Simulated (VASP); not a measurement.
A run of VASP 6.6.1 is set up as follows.

The input INCAR:

```
  PREC = Accurate
  ENCUT = 500
  EDIFF = 1E-6
  ISMEAR = 0
  SIGMA = 0.1
  LREAL = F
  LASPH = T
  NELM = 120
  ALGO = Normal
  ISIF = 2
  LWAVE = F
  LCHARG = F
  GGA = PS
  NBANDS = 17
  GGA_COMPAT = F
```

KPOINTS

```
regular mesh
0
Gamma
  6 6 4
```

Contents of POSCAR:

```
Hf
1.0
    3.1966985242      0.0000000000      0.0000000000
   -1.5983492621      2.7684221302      0.0000000000
    0.0000000000      0.0000000000      5.0578000000
Hf
2
Direct
    0.3333333333      0.6666666667      0.2500000000
    0.6666666667      0.3333333333      0.7500000000
```

Potentials or basis: VASP PAW PBE potentials, release 64 (Hf_pv).

The run is started by

```bash
$ cat potpaw_PBE.64/Hf_pv/POTCAR > POTCAR
$ mpirun -np 1 vasp_std > vasp.out
```

Problem. What does it give for the band gap on the k mesh?

Solution. Zero (bands 10 and 11 overlap by 1.35 eV).

Problem. What does it give for the pressure?

Solution. -3.9 GPa.

Stress tensor (GPa, compression positive):
```
-4.15  0.00  0.00
 0.00 -4.15  0.00
 0.00  0.00 -3.53
```

Caveat: the k points lie up to 0.38 Å⁻¹ apart, too coarse for converged energies and pressures of a metal; the PAW data sets were made with another functional, which shifts forces and pressure a little; spin-orbit coupling is left out, which moves the levels of the heavy elements.

Run time: the PBEsol single point behind this (2 atoms in its input) took 10 s of wall time on one MPI rank of Intel Xeon (Emerald Rapids). The host was shared with other jobs.
